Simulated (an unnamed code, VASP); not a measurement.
## Bi in VASP and in the unnamed code

The input INCAR:

```
PREC     = Accurate       # precision mode
ENCUT    = 520            # plane-wave cutoff, eV
EDIFF    = 1E-6           # SCF threshold, eV
ISMEAR   = 0              # smearing method
SIGMA    = 0.15           # smearing width, eV
LREAL    = False          # projectors in reciprocal space
LASPH    = True           # aspherical terms in the spheres
NELM     = 80             # most SCF steps
ALGO     = Fast           # electronic algorithm
ISIF     = 2              # what is computed and relaxed
LWAVE    = False          # write WAVECAR
LCHARG   = False          # write CHGCAR
GGA      = PS             # functional
NBANDS   = 22             # bands
```

Contents of KPOINTS:

```
regular mesh
0
Gamma
  12 12 12
```

Contents of POSCAR:

```
Bi
1.0
    2.3411896687      1.3516864855      4.0726200000
   -2.3411896687      1.3516864855      4.0726200000
    0.0000000000     -2.7033729709      4.0726200000
Bi
2
Direct
    0.2338900000      0.2338900000      0.2338900000
    0.7661100000      0.7661100000      0.7661100000
```

Input for the unnamed code:

```yaml
crystal:
  lattice:
    - [2.3411896687, 1.3516864855, 4.07262]
    - [-2.3411896687, 1.3516864855, 4.07262]
    - [0.0, -2.7033729709, 4.07262]
  atoms:
    - { symbol: Bi, position: [0.23389, 0.23389, 0.23389] }
    - { symbol: Bi, position: [0.76611, 0.76611, 0.76611] }
basis:
  ecutwfc: 420
kpoints:
  mp_grid: { grid: [12, 12, 12] }
hamiltonian:
  xc: pbesol
scf:
  occupations: { method: gaussian, width: 0.15 }
output:
  forces: true
  stress: true
  eigenvalues: true
```

Change from the starting cell: strain +0.030 along x and y, +0.030 along z, atoms carried along.

Alike in both runs: task single point; functional PBEsol; k mesh 12 × 12 × 12; occupations gaussian, width 0.15 eV; no spin polarisation.

|  | VASP | unnamed code |
| --- | --- | --- |
| version | VASP 6.6.1 | unnamed code |
| potentials or method | VASP PAW PBE potentials, release 64 (Bi_d) | scalar-relativistic, plane waves, PAW |
| plane-wave cutoff (eV) | 520 | 420 |
| valence electrons in the cell | 30 | 30 |

VASP gave:

```
gap on the k mesh at the Fermi level (eV)                     : none
pressure (GPa)                                                : -4.0
traceless stress, the component that is largest in VASP (GPa) : 0.49
rms of the force components (eV/Å)                            : 0.135
```

Q: Which values does the unnamed code return?

A: gap on the k mesh at the Fermi level (eV): none; pressure (GPa): -4.0; traceless stress, the component that is largest in VASP (GPa): 0.49; rms of the force components (eV/Å): 0.138.

VASP's potentials were made for PBE, not for PBEsol. Atom by atom the forces differ by 0.003 eV/Å (rms over components). A gap of «none» marks a metal or a gap that the smearing closes.

Neither program's run includes spin-orbit coupling.

Time and hardware:

|  | VASP | unnamed code |
| --- | --- | --- |
| wall time | not given | 15 s |
| run on | 1 core | 1 thread |
| processor | Intel Xeon 6975P-C (Granite Rapids) | Arm Neoverse V1 |
| launch command | `mpirun -np 1 vasp_std > vasp.out` | `dft run input.yaml --threads 1 --pin off --max-ram 2560MiB --backend cpu --events-out ev --progress --plain --runs-dir out` |

Each time is that of a single run on a shared host, so it is rough. A time includes anything else that the run computed. The unnamed code was a development build. These times show the scale of the cost.
